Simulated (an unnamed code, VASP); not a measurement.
## One calculation of Ni3Ge, two programs

```
CELL_PARAMETERS angstrom
3.49054 0.00000 0.00000
0.00000 3.49054 0.00000
0.00000 0.00000 3.49054
ATOMIC_POSITIONS crystal
Ni 0.50000 0.00000 0.50000
Ni 0.00000 0.50000 0.50000
Ni 0.50000 0.50000 0.00000
Ge 0.00000 0.00000 0.00000
```

Alike in both runs: functional LDA; k mesh 12 × 12 × 12; occupations fermi-dirac, width 0.15 eV; no spin polarisation.

The unnamed code relaxed the structure, and its values are those at the end. VASP's run is a single point on that final structure, the one shown.

|  | VASP | unnamed code |
| --- | --- | --- |
| version | VASP 6.6.1 | unnamed code |
| potentials or method | VASP PAW LDA potentials, release 64 (Ni, Ge_d) | scalar-relativistic, plane waves, PAW |
| plane-wave cutoff (eV) | 520 | 420 |
| valence electrons in the cell | 44 | 68 |

```tsv
	VASP	unnamed code	unnamed code less VASP
gap on the k mesh at the Fermi level (eV)	none	none	-
pressure (GPa)	0.4	0.0	-0.41
```

LDA's correlation is that of Perdew and Zunger in VASP and of Perdew and Wang (1992) in the unnamed code. A gap of «none» marks a metal or a gap that the smearing closes. VASP's potentials hold 44 valence electrons a cell and the unnamed code's 68, so a difference there can come from the potentials and not from the codes.

How long it took:

|  | unnamed code | VASP |
| --- | --- | --- |
| wall time | 5 s | not given |
| run on | 4 threads | 1 core |
| processor | virtual AMD Turin (Zen 5) | AMD EPYC 9R45 (Zen 5) |
| launch command | `dft run input.yaml --threads 4 --pin off --max-ram 12288MiB --backend cpu --events-out ev --progress --plain --runs-dir out` | `mpirun -np 1 vasp_std > vasp.out` |

Each run was timed once on a host shared with other jobs, which can slow it. The unnamed code's time covers its whole relaxation, of 4 steps. The unnamed code was a development build. These times show the scale of the cost.
